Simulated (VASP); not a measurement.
A run of VASP 6.6.1:

File POSCAR:

```
Cr
1.0
    0.0000000000      1.8450846073      1.8450846073
    1.8450846073      0.0000000000      1.8450846073
    1.8450846073      1.8450846073      0.0000000000
Cr
1
Direct
    0.0000000000      0.0000000000      0.0000000000
```

File INCAR.step1:

```
PREC     = Accurate       # precision mode
ENCUT    = 520            # plane-wave cutoff, eV
ISMEAR   = -1             # smearing method
SIGMA    = 0.05           # smearing width, eV
LREAL    = F              # projectors in reciprocal space
LASPH    = T              # aspherical terms in the spheres
NELM     = 150            # most SCF steps
ISPIN    = 2              # spin polarisation
MAGMOM   = 1.5            # initial moments
LMAXMIX  = 4              # l up to which the mixer works
NBANDS   = 16             # bands
GGA      = PE             # functional
ALGO     = Normal         # electronic algorithm
EDIFF    = 1E-4           # SCF threshold, eV
LWAVE    = T              # write WAVECAR
LCHARG   = F              # write CHGCAR
```

File INCAR.step2:

```
PREC     = Accurate       # precision mode
ENCUT    = 520            # plane-wave cutoff, eV
EDIFF    = 1E-7           # SCF threshold, eV
ISMEAR   = -1             # smearing method
SIGMA    = 0.05           # smearing width, eV
LREAL    = F              # projectors in reciprocal space
LASPH    = T              # aspherical terms in the spheres
NELM     = 150            # most SCF steps
ALGO     = Normal         # electronic algorithm
ISIF     = 2              # what is computed and relaxed
LWAVE    = F              # write WAVECAR
LCHARG   = T              # write CHGCAR
ISPIN    = 2              # spin polarisation
MAGMOM   = 1.5            # initial moments
LORBIT   = 11             # projections on sites
LMAXMIX  = 4              # l up to which the mixer works
METAGGA  = R2SCAN         # meta-GGA
LMIXTAU  = T            
LELF     = T              # ELF
LVHAR    = T            
NBANDS   = 16             # bands
ISTART   = 1
```

Contents of KPOINTS:

```
regular mesh
0
Gamma
  17 17 17
```

Potentials or basis: VASP PAW PBE potentials, release 64 (Cr_pv).

The run is started by

```bash
$ cat potpaw_PBE.64/Cr_pv/POTCAR > POTCAR
$ cp INCAR.step1 INCAR
$ mpirun -np 1 vasp_std > vasp.out
$ cp INCAR.step2 INCAR
$ mpirun -np 1 vasp_std > vasp.out
```

Hardware: 1 thread of Intel(R) Xeon(R) Platinum 8259CL CPU @ 2.50GHz (Skylake/Cascade Lake) (shared host).

Question: How long does it take, and how much memory?

Answer: Run time: 5.3 min on 1 thread of Intel(R) Xeon(R) Platinum 8259CL CPU @ 2.50GHz (Skylake/Cascade Lake), on a shared host, peak memory 0.18 GiB. Counts: k points 165.
